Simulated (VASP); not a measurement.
# Si: single point with PBE

Si, a slab with vacuum:

```
CELL_PARAMETERS angstrom
3.81300 0.00000 0.00000
-1.90650 3.30215 0.00000
0.00000 0.00000 28.00000
ATOMIC_POSITIONS crystal
Si 0.33333 0.66667 0.50000
Si 0.66667 0.33333 0.50000
```

| Item | Value |
| --- | --- |
| Program | VASP 6.6.1 |
| Task | single point |
| Functional | PBE |
| Potentials or basis | VASP PAW PBE potentials, release 64 (Si) |
| Cutoff | 520 eV |
| k mesh | 15 × 15 × 1 |
| Occupations | gaussian, width 0.1 eV |
| Spin | no spin polarisation |
| Dipole correction | yes |
| Further INCAR settings | ALGO = Normal; EDIFF = 1e-06; NBANDS = 11 |

| Quantity | Value |
| --- | --- |
| Band gap on the k mesh | zero (filled and empty bands touch) |

Levels at points of the mesh, in eV from the Fermi level:
| k point | band 1 | band 2 | band 3 | band 4 | band 5 | band 6 | band 7 | band 8 |
| --- | --- | --- | --- | --- | --- | --- | --- | --- |
| (0.00, 0.00, 0.00) | -11.65 | -3.27 | -1.75 | -1.75 | 2.01 | 2.65 | 2.65 | 3.02 |

It took 84 s on 1 thread of AMD EPYC 9R45 96-Core Processor (Zen 5), on a shared host, peak memory 0.4 GiB.
